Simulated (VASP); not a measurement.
Input of a VASP 6.6.1 run:

File INCAR:

```
ALGO = Normal
DIPOL = 0.5 0.5 0.665
EDIFF = 1E-6
ENCUT = 520
GGA = PE
GGA_COMPAT = False
IDIPOL = 3
ISIF = 2
ISMEAR = 1
LASPH = True
LCHARG = False
LDIPOL = True
LREAL = False
LWAVE = False
NBANDS = 78
NELM = 120
NELMDL = -8
PREC = Accurate
SIGMA = 0.1
```

KPOINTS

```
k-points
0
Gamma
  6 6 1
```

File POSCAR:

```
TaN
1.0
    5.4073333126      3.1219253436      0.0000000000
   -5.4073333126      3.1219253436      0.0000000000
    0.0000000000      0.0000000000     24.6828476548
N Ta
8 8
Direct
    1.0000000000      0.6666666667      0.5964581162
    1.0000028912      0.1666691769      0.5964562512
    0.4999996190      0.6666637754      0.5964562512
    0.4999974897      0.1666670477      0.5964562512
    0.3333553333      0.8333458185      0.6889273465
    0.3333333333      0.3333333333      0.6889287255
    0.8333208482      0.8333428481      0.6889273465
    0.8333238185      0.3333113334      0.6889273465
    0.1666619508      0.4999995514      0.6336939663
    0.1666671153     -0.0000042672      0.6336939663
    0.6666709339      0.5000047159      0.6336939663
    0.6666666667      0.0000000000      0.6336766814
    0.5000002565      0.6666670844      0.7399851054
    0.5000001612      0.1666664101      0.7399851054
    1.0000000000      0.6666666667      0.7399852760
    0.9999995823      0.1666665055      0.7399851054
```

Potentials or basis: VASP PAW PBE potentials, release 64 (N, Ta_pv).

Run with:

```sh
$ cat potpaw_PBE.64/N/POTCAR potpaw_PBE.64/Ta_pv/POTCAR > POTCAR
$ mpirun -np 1 vasp_std > vasp.out
```

Problem. What does it give for the largest force?

Solution. 0.098 eV/Å.

Problem. Estimate the band gap on the k mesh.

Solution. 0.01 eV.

Forces on the atoms (eV/Å):
```
N    0.000  0.000 -0.098
N    0.000  0.000 -0.098
N    0.000  0.000 -0.098
N    0.000  0.000 -0.098
N    0.000  0.000  0.037
N    0.000  0.000  0.037
N    0.001  0.000  0.037
N    0.000  0.000  0.037
Ta   0.000  0.000  0.038
Ta   0.000  0.000  0.038
Ta   0.000  0.000  0.038
Ta   0.000  0.000  0.038
Ta   0.000  0.000  0.023
Ta   0.000  0.000  0.023
Ta   0.000  0.000  0.023
Ta   0.000  0.000  0.023
```

Caveat: the smearing spreads over this small gap; spin-orbit coupling is left out, which moves the levels of the heavy elements.

Run time: the PBE single point behind this (16 atoms in its input) took 32 min (wall time) on one MPI rank of virtual AMD Turin. The host was shared with other jobs.
